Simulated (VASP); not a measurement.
# ZnH5 (P6/mmm) in VASP: notebook

Runs on ZnH5. Level: PBE. Tasks: single point.

Everything below comes from runs of VASP 6.6.1. Logs are shortened: lines on timing, memory, paths and dates and some standing lists are left out, and cuts for length are marked.

**1. The cell of the first run**

The structure is hexagonal, space group P6/mmm (No. 191). Conventional cell: a = 5.100 Å, b = 5.100 Å, c = 3.547 Å, α = 90.00°, β = 90.00°, γ = 120.00°. Within 2.4 Å of Zn (site symmetry 6/mmm) lie 2 H at 1.77 Å. Within 1.0 Å of H (site symmetry 3m) lie 1 H at 0.76 Å. Within 2.4 Å of H (site symmetry 6/mmm) lie 2 Zn at 1.77 Å.

**2. Single point, PBE**

File INCAR:

```
SYSTEM = ZnH5
PREC = Accurate ; ENCUT = 500
EDIFF = 1E-6 ; ISMEAR = 0
SIGMA = 0.1 ; LREAL = .False.
LASPH = .True. ; NELM = 120
ALGO = Normal ; ISIF = 2
LWAVE = .False. ; LCHARG = .False.
GGA = PE ; NBANDS = 18
GGA_COMPAT = .False.
```

File KPOINTS:

```
regular mesh
0
Gamma
  12 12 10
  0 0 0
```

File POSCAR:

```
ZnH5
1.0
    5.0997952911      0.0000000001      0.0000000000
   -2.5498976457      4.4165522762      0.0000000000
    0.0000000000      0.0000000000      3.5470231199
Zn H
1 5
Direct
    0.0000000000      0.0000000000      0.0000000000
    0.3333333333      0.6666666667      0.3933540285
    0.3333333333      0.6666666667      0.6066459715
    0.6666666667      0.3333333333      0.6066459715
    0.6666666667      0.3333333333      0.3933540285
    0.0000000000      0.0000000000      0.5000000000
```

Potentials or basis: VASP PAW PBE potentials, release 64 (Zn, H).

On the command line:

```
cat potpaw_PBE.64/Zn/POTCAR potpaw_PBE.64/H/POTCAR > POTCAR
mpirun -np 1 vasp_std > vasp.out
```

OUTCAR:

```text
SYSTEM = ZnH5
   PREC = Accurate
   ENCUT = 500
   EDIFF = 1E-6
   ISMEAR = 0
   LREAL = .False.
   LASPH = .True.
   NELM = 120
   ISIF = 2
   GGA = PE

 ion  position               nearest neighbor table
   1  0.000  0.000  0.000-   6 1.77   6 1.77
   2  0.333  0.667  0.393-   3 0.76
   3  0.333  0.667  0.607-   2 0.76
   4  0.667  0.333  0.607-   5 0.76
   5  0.667  0.333  0.393-   4 0.76
   6  0.000  0.000  0.500-   1 1.77   1 1.77

  LATTYP: Found a hexagonal cell.
 ALAT       =     5.0997952911
 C/A-ratio  =     0.6955226470

  Lattice vectors:

 A1 = (   5.0997952911,   0.0000000001,   0.0000000000)
 A2 = (  -2.5498976457,   4.4165522762,   0.0000000000)
 A3 = (   0.0000000000,   0.0000000000,   3.5470231199)

Analysis of symmetry for initial positions (statically):
=====================================================================
 Subroutine PRICEL returns:
 Original cell was already a primitive cell.

 Routine SETGRP: Setting up the symmetry group for a
 hexagonal supercell.

 Subroutine GETGRP returns: Found 24 space group operations
 (whereof 24 operations were pure point group operations)
 out of a pool of 24 trial point group operations.

The static configuration has the point symmetry D_6h.

Analysis of symmetry for dynamics (positions and initial velocities):
=====================================================================
 Subroutine PRICEL returns:
 Original cell was already a primitive cell.

 Routine SETGRP: Setting up the symmetry group for a
 hexagonal supercell.

 Subroutine GETGRP returns: Found 24 space group operations
 (whereof 24 operations were pure point group operations)
 out of a pool of 24 trial point group operations.

The dynamic configuration has the point symmetry D_6h.

 Subroutine INISYM returns: Found 24 space group operations
 (whereof 24 operations are pure point group operations),
 and found     1 'primitive' translations

----------------------------------------------------------------------------------------

                                     Primitive cell

  volume of cell :      79.8914

  direct lattice vectors                    reciprocal lattice vectors
     5.099795291  0.000000000  0.000000000     0.196086302  0.113210479  0.000000000
    -2.549897646  4.416552276  0.000000000    -0.000000000  0.226420959  0.000000000
     0.000000000  0.000000000  3.547023120     0.000000000  0.000000000  0.281926553

  length of vectors
     5.099795291  5.099795291  3.547023120     0.226420959  0.226420959  0.281926553

  position of ions in fractional coordinates (direct lattice)
     0.000000000  0.000000000  0.000000000
     0.333333333  0.666666667  0.393354028
     0.333333333  0.666666667  0.606645972
     0.666666667  0.333333333  0.606645972
     0.666666667  0.333333333  0.393354028
     0.000000000  0.000000000  0.500000000

  ion indices of the primitive-cell ions
   primitive index   ion index
                 1           1
                 2           2
                 3           3
                 4           4
                 5           5
                 6           6

----------------------------------------------------------------------------------------

 KPOINTS: regular mesh

Automatic generation of k-mesh.
 Grid dimensions read from file:
 generate k-points for:   12   12   10

 Generating k-lattice:

  Cartesian coordinates                     Fractional coordinates (reciprocal lattice)
     0.016340525  0.009434207  0.000000000     0.083333333  0.000000000  0.000000000
    -0.000000000  0.018868413  0.000000000     0.000000000  0.083333333  0.000000000
     0.000000000  0.000000000  0.028192655     0.000000000  0.000000000  0.100000000

  Length of vectors
     0.018868413  0.018868413  0.028192655

  Shift w.r.t. Gamma in fractional coordinates (k-lattice)
     0.000000000  0.000000000  0.000000000

 Subroutine IBZKPT returns following result:
 ===========================================

 Found    114 irreducible k-points:

 Following reciprocal coordinates:
            Coordinates               Weight
  0.000000  0.000000  0.000000      1.000000
  0.083333 -0.000000  0.000000      6.000000
  0.166667 -0.000000  0.000000      6.000000
  0.250000  0.000000  0.000000      6.000000
  0.333333 -0.000000  0.000000      6.000000
  0.416667  0.000000  0.000000      6.000000
[... 16 lines left out ...]
  0.250000  0.000000  0.100000     12.000000
  0.333333 -0.000000  0.100000     12.000000
 [... further k-points ...]
   k-points           NKPTS =    114   k-points in BZ     NKDIM =    114   number of bands    NBANDS=     18
   number of dos      NEDOS =    301   number of ions     NIONS =      6
   total plane-waves  NPLWV =  44800
   dimension x,y,z NGX =    40 NGY =   40 NGZ =   28
   dimension x,y,z NGXF=    80 NGYF=   80 NGZF=   56
   ions per type =               1   5
   NGX,Y,Z   is equivalent  to a cutoff of  13.04, 13.04, 13.12 a.u.
   NGXF,Y,Z  is equivalent  to a cutoff of  26.08, 26.08, 26.25 a.u.
 SYSTEM =  ZnH5
   PREC   = accura    normal or accurate (medium, high low for compatibility)
   ISTART =      0    job   : 0-new  1-cont  2-samecut
   ICHARG =      2    charge: 1-file 2-atom 10-const
   ISPIN  =      1    spin polarized calculation?
   LNONCOLLINEAR =      F non collinear calculations
   LSORBIT =      F    spin-orbit coupling
   LASPH  =      T    aspherical Exc in radial PAW
   ENCUT  =  500.0 eV  36.75 Ry    6.06 a.u.   9.30  9.30  6.47*2*pi/ulx,y,z
   NELM   =    120;   NELMIN=  2; NELMDL= -5     # of ELM steps
   EDIFF  = 0.1E-05   stopping-criterion for ELM
   LREAL  =      F    real-space projection
[... 7 lines left out ...]
   TEBEG  =    0.0;   TEEND  =   0.0 temperature during run
   PSTRESS=    0.0 pullay stress
   NELECT =      17.0000    total number of electrons
   NUPDOWN=      -1.0000    fix difference up-down
   EMIN   =  10.00;   EMAX   =-10.00  energy-range for DOS
   EFERMI =   0.00;   METHOD = LEGACY
   ISMEAR =     0;   SIGMA  =   0.10  broadening in eV -4-tet -1-fermi 0-gaus
   EFERMI_NEDOS =   21; number of points for ismear=-14 and -15
   IALGO  =     38    algorithm
   IMIX   =      4    mixing-type and parameters
     AMIX     =   0.40;   BMIX     =  1.00
     AMIX_MAG =   1.60;   BMIX_MAG =  1.00
  volume/ion in A,a.u.               =      13.32        89.86
  Fermi-wavevector in a.u.,A,eV,Ry     =   0.977367  1.846956 12.996920  0.955247
  Thomas-Fermi vector in A             =   2.108059
   LORBIT       =      0    0 simple, 1 ext, 2 COOP (PROOUT), +10 PAW based schemes
   GGA     = PE    functional components
   LHFCALC =     F    Hartree Fock is set to
   AEXX    =    0.0000 exact exchange contribution
   IVDW    =     0    specifies the selected vdW correction
   LEPSILON=     F    determine dielectric tensor
   LRPA    =     F    only Hartree local field effects (RPA)
 non-spin polarized calculation
 Gauss-broadening in eV      SIGMA  =   0.10
  energy-cutoff  :      500.00
  volume of cell :       79.89
 maximum number of plane-waves:      2065
 NGX is ok and might be reduce to    40

 number of electron      17.0000011 magnetization

 Free energy of the ion-electron system (eV)
  ---------------------------------------------------
  ext. energy  EPLUGINS =         0.00000000
  ---------------------------------------------------
  free energy    TOTEN  =       -16.69904369 eV

  energy without entropy =      -16.69904367  energy(sigma->0) =      -16.69904368

 E-fermi :  -0.5703     XC(G=0):  -6.6972

 val. band max:       -0.8901530465   @ k =   0.3333   0.3333   0.3000
 cond. band min:      -0.2582317300   @ k =   0.5000   0.0000   0.5000
 fundamental gap:      0.6319213165
 Fermi energy:        -0.5703428076

 k-point     1 :       0.0000    0.0000    0.0000
  band No.  band energies     occupation
      1      -9.6569      2.00000
      2      -8.7513      2.00000
      3      -8.1894      2.00000
      4      -8.1894      2.00000
      5      -8.0683      2.00000
      6      -8.0683      2.00000
[... 10 lines left out ...]
     17       9.0123      0.00000
     18      10.9103      0.00000

 k-point     2 :       0.0833   -0.0000    0.0000
  band No.  band energies     occupation
      1      -9.6288      2.00000
      2      -8.7506      2.00000
      3      -8.1958      2.00000
      4      -8.1887      2.00000
      5      -8.0684      2.00000
      6      -8.0683      2.00000
[... 10 lines left out ...]
     17       8.9453      0.00000
     18      10.8448      0.00000

 k-point     3 :       0.1667   -0.0000    0.0000
  band No.  band energies     occupation
      1      -9.5479      2.00000
      2      -8.7475      2.00000
      3      -8.2145      2.00000
      4      -8.1869      2.00000
      5      -8.0689      2.00000
      6      -8.0684      2.00000
[... 10 lines left out ...]
     17       8.7824      0.00000
     18      10.6670      0.00000

 k-point     4 :       0.2500    0.0000    0.0000
  band No.  band energies     occupation
      1      -9.4262      2.00000
      2      -8.7381      2.00000
      3      -8.2448      2.00000
      4      -8.1844      2.00000
      5      -8.0695      2.00000
      6      -8.0685      2.00000
[... 10 lines left out ...]
     17       8.6230      0.00000
     18      10.4804      0.00000

 k-point     5 :       0.3333   -0.0000    0.0000
  band No.  band energies     occupation
      1      -9.2880      2.00000
      2      -8.7135      2.00000
      3      -8.2881      2.00000
      4      -8.1819      2.00000
      5      -8.0701      2.00000
      6      -8.0687      2.00000
[... 10 lines left out ...]
     17       8.6070      0.00000
     18      10.2618      0.00000

 k-point     6 :       0.4167    0.0000    0.0000
  band No.  band energies     occupation
      1      -9.1755      2.00000
      2      -8.6640      2.00000
      3      -8.3476      2.00000
      4      -8.1801      2.00000
      5      -8.0706      2.00000
      6      -8.0688      2.00000
[... 10 lines left out ...]
     17       8.7673      0.00000
     18       9.7644      0.00000

 k-point     7 :       0.5000    0.0000    0.0000
  band No.  band energies     occupation
      1      -9.1328      2.00000
      2      -8.6238      2.00000
      3      -8.3896      2.00000
      4      -8.1794      2.00000
      5      -8.0707      2.00000
      6      -8.0688      2.00000
[... 10 lines left out ...]
     17       8.8701      0.00000
     18       9.2738      0.00000

 k-point     8 :       0.0833    0.0833    0.0000
  band No.  band energies     occupation
      1      -9.5742      2.00000
      2      -8.7487      2.00000
      3      -8.2085      2.00000
      4      -8.1873      2.00000
      5      -8.0687      2.00000
      6      -8.0684      2.00000
[... 10 lines left out ...]
     17       8.8325      0.00000
     18      10.7131      0.00000
[... 229 lines left out ...]
     17       8.2282      0.00000
     18      10.8809      0.00000

 k-point    20 :       0.0000    0.0000    0.1000
  band No.  band energies     occupation
      1      -9.5719      2.00000
      2      -8.7005      2.00000
      3      -8.1884      2.00000
      4      -8.1884      2.00000
      5      -8.0759      2.00000
      6      -8.0759      2.00000
[... 10 lines left out ...]
     17      10.7314      0.00000
     18      11.7967      0.00000

 k-point    21 :       0.0833   -0.0000    0.1000
  band No.  band energies     occupation
      1      -9.5440      2.00000
      2      -8.7001      2.00000
      3      -8.1940      2.00000
      4      -8.1877      2.00000
      5      -8.0760      2.00000
      6      -8.0758      2.00000
[... 10 lines left out ...]
     17      10.6269      0.00000
     18      11.6571      0.00000

 k-point    22 :       0.1667   -0.0000    0.1000
  band No.  band energies     occupation
      1      -9.4634      2.00000
      2      -8.6979      2.00000
      3      -8.2102      2.00000
      4      -8.1860      2.00000
      5      -8.0761      2.00000
      6      -8.0754      2.00000
[... 10 lines left out ...]
     17      10.3386      0.00000
     18      11.3467      0.00000

 k-point    23 :       0.2500    0.0000    0.1000
  band No.  band energies     occupation
      1      -9.3416      2.00000
      2      -8.6904      2.00000
      3      -8.2364      2.00000
      4      -8.1835      2.00000
      5      -8.0763      2.00000
      6      -8.0745      2.00000
[... 10 lines left out ...]
     17       9.9310      0.00000
     18      11.0121      0.00000

 k-point    24 :       0.3333   -0.0000    0.1000
  band No.  band energies     occupation
      1      -9.2026      2.00000
      2      -8.6696      2.00000
      3      -8.2742      2.00000
      4      -8.1811      2.00000
      5      -8.0765      2.00000
      6      -8.0725      2.00000
[... 10 lines left out ...]
     17       9.5438      0.00000
     18      10.6335      0.00000

 [... further k-points ...]

------------------------ aborting loop because EDIFF is reached ----------------------------------------

  FORCE on cell =-STRESS in cart. coord.  units (eV):
  Direction    XX          YY          ZZ          XY          YZ          ZX
  --------------------------------------------------------------------------------------
  -------------------------------------------------------------------------------------
  Total       -0.0754127     -0.0754127     -0.0638629      0.0000000      0.0000000     -0.0000000
  in kB       -1.5123590     -1.5123590     -1.2807339      0.0000000      0.0000000     -0.0000000
  external PRESSURE =      -1.4351506 kB  Pullay stress =       0.0000000 kB

 VOLUME and BASIS-vectors are now :
 -----------------------------------------------------------------------------
  energy-cutoff  :      500.00
  volume of cell :       79.89
      direct lattice vectors                 reciprocal lattice vectors
     5.099795291  0.000000000  0.000000000     0.196086302  0.113210479  0.000000000
    -2.549897646  4.416552276  0.000000000    -0.000000000  0.226420959  0.000000000
     0.000000000  0.000000000  3.547023120     0.000000000  0.000000000  0.281926553

 POSITION                                       TOTAL-FORCE (eV/Angst)
 -----------------------------------------------------------------------------------
      0.00000      0.00000      0.00000         0.000000     -0.000000      0.000000
     -0.00000      2.94437      1.39524        -0.000000      0.000000      0.006852
     -0.00000      2.94437      2.15179        -0.000000      0.000000     -0.006852
      2.54990      1.47218      2.15179         0.000000      0.000000     -0.006852
      2.54990      1.47218      1.39524         0.000000     -0.000000      0.006852
      0.00000      0.00000      1.77351         0.000000     -0.000000      0.000000
 -----------------------------------------------------------------------------------
    total drift:                                0.000000     -0.000000     -0.000000

  FREE ENERGIE OF THE ION-ELECTRON SYSTEM (eV)
  ---------------------------------------------------
  free  energy   TOTEN  =       -16.6990436865 eV

  energy  without entropy=      -16.6990436721  energy(sigma->0) =      -16.69904368
```

It took 2.2 min on 1 thread of Intel Xeon (Emerald Rapids), shared host; peak memory 0.29 GiB.

Results:

- Free energy: -16.6990 eV
- Pressure: -0.1 GPa
- Largest force: 0.007 eV/Å
- Band gap on the k mesh: zero (an odd number of electrons rules out a gap without spin polarisation)

Forces in eV/Å, atoms in the order of the input:
```
Zn   0.000  0.000  0.000
H    0.000  0.000  0.007
H    0.000  0.000 -0.007
H    0.000  0.000 -0.007
H    0.000  0.000  0.007
H    0.000  0.000  0.000
```

Levels at points of the mesh, in eV from the Fermi level:
```csv
k point,band 5,band 6,band 7,band 8,band 9,band 10,band 11,band 12
"(0.00, 0.00, 0.00)",-7.50,-7.50,-7.04,-5.04,2.16,2.16,3.77,4.77
"(0.50, 0.00, 0.00)",-7.50,-7.50,-7.38,-5.62,1.18,1.98,4.15,6.02
"(0.00, 0.00, 0.50)",-7.58,-7.53,-6.69,-4.30,-3.14,3.39,4.24,4.24
"(0.50, 0.00, 0.50)",-7.53,-7.26,-7.15,-4.68,-2.35,0.31,3.25,3.53
```

Caveat: an odd number of electrons without spin polarisation forces a metal; a magnetic or distorted state may lie lower.

**3. Single point, PBE**

File INCAR:

```
SYSTEM = ZnH5
PREC = Accurate
ENCUT = 500
EDIFF = 1E-6
ISMEAR = -4
SIGMA = 0.1
LREAL = .False.
LASPH = .True.
NELM = 120
ALGO = Normal
ISIF = 2
LWAVE = .False.
LCHARG = .True.
GGA = PE
LELF = .True.
LVHAR = .True.
NBANDS = 18
GGA_COMPAT = .False.
```

File KPOINTS:

```
Automatic mesh
0
Gamma
  12 12 10
  0 0 0
```

POSCAR is that of step 2.

Potentials or basis: VASP PAW PBE potentials, release 64 (Zn, H).

On the command line:

```
cat potpaw_PBE.64/Zn/POTCAR potpaw_PBE.64/H/POTCAR > POTCAR
mpirun -np 1 vasp_std > vasp.out
```

Wall time 2.1 min (1 thread of Intel Xeon (Emerald Rapids), shared host); peak memory 0.3 GiB.

It converged, with:

```
Free energy            : -16.6271 eV
Pressure               : -0.1 GPa
Band gap on the k mesh : zero (an odd number of electrons rules out a gap without spin polarisation)
```

Stress tensor (GPa, compression positive):
```
-0.24  0.00  0.00
 0.00 -0.24  0.00
 0.00  0.00  0.12
```

Levels at points of the mesh, in eV from the Fermi level:
```
           k point  band 5  band 6  band 7  band 8  band 9  band 10  band 11  band 12
(0.00, 0.00, 0.00)   -7.61   -7.61   -7.12   -5.14    2.06     2.06     3.67     4.67
(0.50, 0.00, 0.00)   -7.62   -7.61   -7.48   -5.73    1.09     1.88     4.05     5.92
(0.00, 0.00, 0.50)   -7.69   -7.65   -6.77   -4.40   -3.25     3.30     4.13     4.13
(0.50, 0.00, 0.50)   -7.64   -7.36   -7.23   -4.79   -2.46     0.22     3.16     3.43
```

Caveat: an odd number of electrons without spin polarisation forces a metal; a magnetic or distorted state may lie lower; tetrahedron occupations give inexact forces and stress in metals.

The gap in the log of VASP goes by the Fermi energy; the results here count the filled bands.